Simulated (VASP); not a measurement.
Runs of VASP 6.6.1 on Si. The structure is that of space group P6/mmm (No. 191), or close to it. The cells are those of the table. This isn't the form of Si at room conditions, which is diamond.

```csv
cell,gap on the mesh (eV),pressure (GPa)
"a = 2.490, b = 2.490, c = 2.343 Å, angles 90.0, 90.0, 120.0°, 1 atom",none,24.0
"a = 2.752, b = 2.752, c = 2.343 Å, angles 90.0, 90.0, 120.0°, 1 atom",none,-2.8
"a = 2.555, b = 2.555, c = 2.590 Å, angles 90.0, 90.0, 120.0°, 1 atom",none,-0.3
"a = 2.686, b = 2.686, c = 2.466 Å, angles 90.0, 90.0, 120.0°, 1 atom",none,(a)
"a = 2.555, b = 2.555, c = 2.343 Å, angles 90.0, 90.0, 120.0°, 1 atom",none,(b)
```

Alike in all rows: task single point; level LDA; potentials or basis VASP PAW LDA potentials, release 64 (Si); no spin polarisation; k mesh 24 × 24 × 20; cutoff (eV) 500; smearing gaussian 0.15 eV.

Task: Fill in the values left out.

Result: (a) -5.5; (b) 14.5.

Caveats: the cell stands under pressure (at least some runs); the stress differs along the axes, from -10 to 13 GPa (at least some runs); the stress differs along the axes, from -12 to 5 GPa (at least some runs); the cell stands under tension (at least some runs); the stress differs along the axes, from 11 to 21 GPa (at least some runs).

A gap of «none» marks levels without a gap at the run's occupations.

Run times: 5 timed runs behind this (LDA single point) needed 29 to 41 s of wall time each (median 38 s), on one MPI rank of Intel Xeon 8481C. Launch command: `mpirun -np 1 vasp_std > vasp.out`. The hosts were shared with other jobs.
